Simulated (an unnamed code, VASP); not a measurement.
One calculation of Mg4S, two programs

The input INCAR:

```
SYSTEM = Mg4S
PREC = Accurate
ENCUT = 600
EDIFF = 1E-7
ISMEAR = 0
SIGMA = 0.1
LREAL = .False.
LASPH = .True.
NELM = 60
ALGO = Normal
ISIF = 3
LWAVE = .False.
LCHARG = .False.
GGA = PE
IBRION = 2
NSW = 90
EDIFFG = -0.04
```

The input KPOINTS:

```
regular mesh
0
Gamma
  6 6 4
  0 0 0
```

Contents of POSCAR:

```
Mg4S
1.0
    4.8481504000      0.0000000000      0.0000000000
   -2.4240752000      4.1986214100      0.0000000000
    0.0000000000      0.0000000000      5.1171445700
Mg S
4 1
Direct
    0.3333333300      0.6666666700      0.5000000000
    0.6666666700      0.3333333300      0.5000000000
    0.3333333300      0.6666666700      0.0000000000
    0.6666666700      0.3333333300      0.0000000000
    0.0000000000      0.0000000000      0.0000000000
```

Input for the unnamed code:

```yaml
crystal:
  lattice:
    - [4.8481504, 0.0, 0.0]
    - [-2.4240752, 4.19862141, 0.0]
    - [0.0, 0.0, 5.11714457]
  atoms:
    - { symbol: Mg, position: [0.33333333, 0.66666667, 0.5] }
    - { symbol: Mg, position: [0.66666667, 0.33333333, 0.5] }
    - { symbol: Mg, position: [0.33333333, 0.66666667, 0.0] }
    - { symbol: Mg, position: [0.66666667, 0.33333333, 0.0] }
    - { symbol: S, position: [0.0, 0.0, 0.0] }
basis:
  ecutwfc: 420
kpoints:
  mp_grid: { grid: [6, 6, 4] }
hamiltonian:
  xc: pbe
scf:
  occupations: { method: gaussian, width: 0.1 }
  lower_state_search: "off"
output:
  forces: true
  stress: true
  eigenvalues: true
relax:
  adjacent_minimum: "off"
  f_tol: 0.04
  max_steps: 70
  cell: { stress_tol: 0.4 }
```

Alike in both runs: task relaxation of cell and atoms; functional PBE; k mesh 6 × 6 × 4; occupations gaussian, width 0.1 eV; no spin polarisation.

|  | VASP | unnamed code |
| --- | --- | --- |
| version | VASP 6.6.1 | unnamed code |
| potentials or method | VASP PAW PBE potentials, release 64 (Mg, S), cutoff 600 eV | scalar-relativistic, plane waves, PAW |
| valence electrons in the cell | 14 | 46 |

The unnamed code gave:

- gap on the k mesh at the Fermi level, each at its own relaxed structure (eV): none
- relaxed volume (Å³/atom): 26.35
- relaxed cell length with the largest relative difference (Å): 5.019

Question: Estimate VASP's values.

Answer: gap on the k mesh at the Fermi level, each at its own relaxed structure (eV): none; relaxed volume (Å³/atom): 26.57; relaxed cell length with the largest relative difference (Å): 5.036.

A gap of «none» marks a metal or a gap that the smearing closes. VASP's potentials hold 14 valence electrons a cell and the unnamed code's 46, so a difference there can come from the potentials and not from the codes.

Noted on VASP's run: the volume moved by over 15 %.

How long it took:

- unnamed code: 5.7 s of wall time on 1 thread of an AMD EPYC 9R45 (Zen 5), started by `dft run input.yaml --threads 1 --pin off --max-ram 2560MiB --backend cpu --events-out ev --progress --plain --runs-dir out`.

Each time is that of a single run on a host shared with other jobs, which can slow it. The unnamed code's time covers its whole relaxation, of 6 steps. The unnamed code was a development build. These times show the scale of the cost.
